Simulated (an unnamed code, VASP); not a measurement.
## One calculation of As, two programs

```
As
1.0
     1.90795    1.10155    3.59034
    -1.90795    1.10155    3.59034
     0.00000   -2.20311    3.59034
As
2
Direct
  0.22754 0.22754 0.22754
  0.77246 0.77246 0.77246
```

Change from the starting cell: strain +0.015 along x and y, +0.030 along z, atoms carried along.

Alike in both runs: task single point; functional PBEsol; k mesh 18 × 18 × 18; occupations gaussian, width 0.15 eV; no spin polarisation.

|  | VASP | unnamed code |
| --- | --- | --- |
| version | VASP 6.6.1 | unnamed code |
| potentials or method | VASP PAW PBE potentials, release 64 (As_d) | scalar-relativistic, plane waves, PAW |
| plane-wave cutoff (eV) | 510 | 420 |
| valence electrons in the cell | 30 | 30 |

```tsv
	VASP	unnamed code	unnamed code less VASP
gap on the k mesh at the Fermi level (eV)	none	none	-
pressure (GPa)	-3.5	-3.8	-0.24
traceless stress, the component that is largest in VASP (GPa)	-0.18	-0.17	+0.008
rms of the force components (eV/Å)	0.144	0.149	+0.0047
```

VASP's potentials were made for PBE, not for PBEsol. Atom by atom the forces differ by 0.005 eV/Å (rms over components). A gap of «none» marks a metal or a gap that the smearing closes.

Time and hardware:

|  | VASP | unnamed code |
| --- | --- | --- |
| wall time | not given | 19 s |
| run on | 1 core | 1 thread |
| processor | Intel Xeon Platinum 8559C (Emerald Rapids) | Arm Neoverse V2 |
| launch command | `mpirun -np 1 vasp_std > vasp.out` | `dft run input.yaml --threads 1 --pin off --max-ram 2560MiB --backend cpu --events-out ev --progress --plain --runs-dir out` |

Each time is that of a single run on a shared host, so it is rough. A run may also have computed things that aren't shown. The unnamed code was a development build. These times show the scale of the cost.
